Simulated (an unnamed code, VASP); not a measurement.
**Two plane-wave programs on Ag20Pb**

```xyz
21
Lattice="4.2532 2.4556 0.0000 0.0000 4.9112 0.0000 0.0000 0.0000 25.7141" Properties=species:S:1:pos:R:3 pbc="T T T"
Ag    0.0000    0.0000    5.9631
Ag    1.4194    0.8195    8.2509
Ag    0.0000    1.6371   10.5444
Ag    0.0000    0.0000   12.8550
Ag    1.4230    0.8216   15.1537
Ag    0.0000    1.6277   17.4572
Ag    1.4177    2.4556    5.9582
Ag    2.8339    3.2751    8.2509
Ag    1.4178    4.0927   10.5444
Ag    1.4177    2.4556   12.8486
Ag    2.8303    3.2772   15.1537
Ag    1.4096    4.0974   17.4572
Ag    1.4177    2.4556   19.7552
Ag    2.8355    4.9112    5.9582
Ag    0.0000    3.2723    8.2509
Ag    2.8354    1.6370   10.5444
Ag    2.8355    4.9112   12.8486
Ag    0.0000    3.2681   15.1537
Ag    2.8436    1.6418   17.4572
Ag    2.8355    4.9112   19.7552
Pb    0.0000    0.0000   20.2318
```

Alike in both runs: functional LDA; k mesh 7 × 7 × 1; occupations gaussian, width 0.1 eV; no spin polarisation.

The unnamed code relaxed the structure, and its values are those at the end. VASP's run is a single point on that final structure, the one shown.

```csv
,VASP,unnamed code
version,VASP 6.6.1,unnamed code
potentials or method,"VASP PAW LDA potentials, release 64 (Ag, Pb_d)","scalar-relativistic, plane waves, PAW"
plane-wave cutoff (eV),400,420
valence electrons in the cell,234,394
```

|  | VASP | unnamed code | unnamed code less VASP |
| --- | --- | --- | --- |
| gap on the k mesh at the Fermi level (eV) | none | none | - |
| rms of the force components (eV/Å) | 0.003 | 0.001 | -0.0020 |

LDA's correlation is that of Perdew and Zunger in VASP and of Perdew and Wang (1992) in the unnamed code. A gap of «none» marks a metal or a gap that the smearing closes. VASP's potentials hold 234 valence electrons a cell and the unnamed code's 394, so a difference there can come from the potentials and not from the codes. The unnamed code's warnings: xc potential rough in thin density.

Spin-orbit coupling is off throughout.

Time and hardware:

- unnamed code: 125 s of wall time on 8 threads of an Arm Neoverse N1, started by `dft run input.yaml --threads 8 --pin off --max-ram 24576MiB --backend cpu --events-out ev --progress --plain --runs-dir out`.

Each time is that of a single run on a host shared with other jobs, which can slow it. The unnamed code's time covers its whole relaxation, of 4 steps. The unnamed code was a development build. These times show the scale of the cost.
